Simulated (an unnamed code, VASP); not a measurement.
# One calculation of InSe2, two programs

INCAR

```
SYSTEM = InSe2
  ALGO = Normal
  EDIFF = 1E-6
  ENCUT = 520
  GGA = PE
  ISIF = 2
  ISMEAR = 0
  LASPH = .True.
  LCHARG = .False.
  LREAL = .False.
  LWAVE = .False.
  NBANDS = 34
  NELM = 60
  PREC = Accurate
  SIGMA = 0.1
```

File KPOINTS:

```
k-points
0
Gamma
  4 4 1
  0 0 0
```

Contents of POSCAR:

```
InSe2
1.0
    3.9270757533     -0.0518420432      0.0414956638
   -0.0518420432      3.8601552368      0.0138576913
    0.1025565645      0.0342492945      9.6935395270
In Se
2 4
Direct
    0.0207369997      0.5039957392      0.7064070105
    0.5041949102      0.0298992359      0.2829245330
   -0.0061395236      0.5209272203      0.3768776956
    0.4822992083      0.0548078754      0.6293459235
   -0.0215138425     -0.0364804405      0.0043115832
    0.4989402611      0.4646776662     -0.0147760375
```

Input for the unnamed code:

```yaml
crystal:
  lattice:
    - [3.9270757533, -0.0518420432, 0.0414956638]
    - [-0.0518420432, 3.8601552368, 0.0138576913]
    - [0.1025565645, 0.0342492945, 9.693539527]
  atoms:
    - { symbol: In, position: [0.0207369997, 0.5039957392, 0.7064070105] }
    - { symbol: In, position: [0.5041949102, 0.0298992359, 0.282924533] }
    - { symbol: Se, position: [-0.0061395236, 0.5209272203, 0.3768776956] }
    - { symbol: Se, position: [0.4822992083, 0.0548078754, 0.6293459235] }
    - { symbol: Se, position: [-0.0215138425, -0.0364804405, 0.0043115832] }
    - { symbol: Se, position: [0.4989402611, 0.4646776662, -0.0147760375] }
basis:
  ecutwfc: 420
kpoints:
  mp_grid: { grid: [4, 4, 1] }
hamiltonian:
  xc: pbe
scf:
  occupations: { method: gaussian, width: 0.1 }
output:
  forces: true
  stress: true
  eigenvalues: true
```

Change from the starting cell: kmesh displaced: [4, 4, 1] Gamma-centred.

Alike in both runs: task single point; functional PBE; k mesh 4 × 4 × 1; occupations gaussian, width 0.1 eV; no spin polarisation.

|  | VASP | unnamed code |
| --- | --- | --- |
| version | VASP 6.6.1 | unnamed code |
| potentials or method | VASP PAW PBE potentials, release 64 (In_d, Se), cutoff 520 eV | scalar-relativistic, plane waves, PAW |
| valence electrons in the cell | 50 | 90 |

```tsv
	VASP	unnamed code	unnamed code less VASP
gap on the k mesh at the Fermi level (eV)	none	none	-
pressure (GPa)	0.0	-0.1	-0.02
traceless stress, the component that is largest in VASP (GPa)	1.07	1.06	-0.004
rms of the force components (eV/Å)	0.302	0.300	-0.0017
```

Atom by atom the forces differ by 0.002 eV/Å (rms over components). A gap of «none» marks a metal or a gap that the smearing closes. VASP's potentials hold 50 valence electrons a cell and the unnamed code's 90, so a difference there can come from the potentials and not from the codes.

The k mesh is coarse, so the values compare programs but aren't converged.

Time and hardware:

|  | unnamed code | VASP |
| --- | --- | --- |
| wall time | 7.7 s | not given |
| run on | 1 thread | 1 core |
| processor | Arm Neoverse V1 | Intel Xeon 6975P-C (Granite Rapids) |
| launch command | `dft run input.yaml --threads 1 --pin off --max-ram 2560MiB --backend cpu --events-out ev --progress --plain --runs-dir out` | `mpirun -np 1 vasp_std > vasp.out` |

Each run was timed once on a host shared with other jobs, which can slow it. A time includes anything else that the run computed. The unnamed code was a development build. These times show the scale of the cost.
